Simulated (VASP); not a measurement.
Input of a VASP 6.6.1 run:

Contents of INCAR:

```
SYSTEM = O
ALGO = Normal ; EDIFF = 1E-6
ENCUT = 600 ; GGA = PS
GGA_COMPAT = .FALSE. ; ISIF = 2
ISMEAR = -1 ; LASPH = .TRUE.
LCHARG = .FALSE. ; LREAL = .FALSE.
LWAVE = .FALSE. ; NBANDS = 13
NELM = 120 ; PREC = Accurate
SIGMA = 0.1
```

File KPOINTS:

```
k-points
0
G
  7 7 5
  0 0 0
```

Contents of POSCAR:

```
O
1.0
    2.7732426968     -1.6168472261      0.0000000000
    2.7732426968      1.6168472261      0.0000000000
   -2.3288551911      0.0000000000      3.5470800787
O
2
Direct
    0.0254540000      0.0254540000      0.1555740000
    0.9745460000      0.9745460000      0.8444260000
```

Potentials or basis: VASP PAW PBE potentials, release 64 (O).

Run with:

```sh
$ cat potpaw_PBE.64/O/POTCAR > POTCAR
$ mpirun -np 1 vasp_std > vasp.out
```

(1) Estimate the largest force.

(2) Estimate the pressure.

(3) Estimate the band gap on the k mesh.

Answers

(1) 3.272 eV/Å.

(2) 4.3 GPa.

(3) zero (bands 6 and 7 overlap by 0.33 eV).

Caveat: the standard files for N, O and F lose accuracy on very short bonds; spin is off for a triplet molecule; the stress differs along the axes, from -4 to 14 GPa; this functional lacks dispersion, which holds the molecules together, so the pressure and a relaxed volume are unreliable; the PAW data sets were made with another functional, which shifts forces and pressure a little.

Time and hardware: the PBEsol single point behind this (2 atoms in its input) took 40 s on one MPI rank of Intel Xeon (Emerald Rapids). The host was shared, so the time is rough.
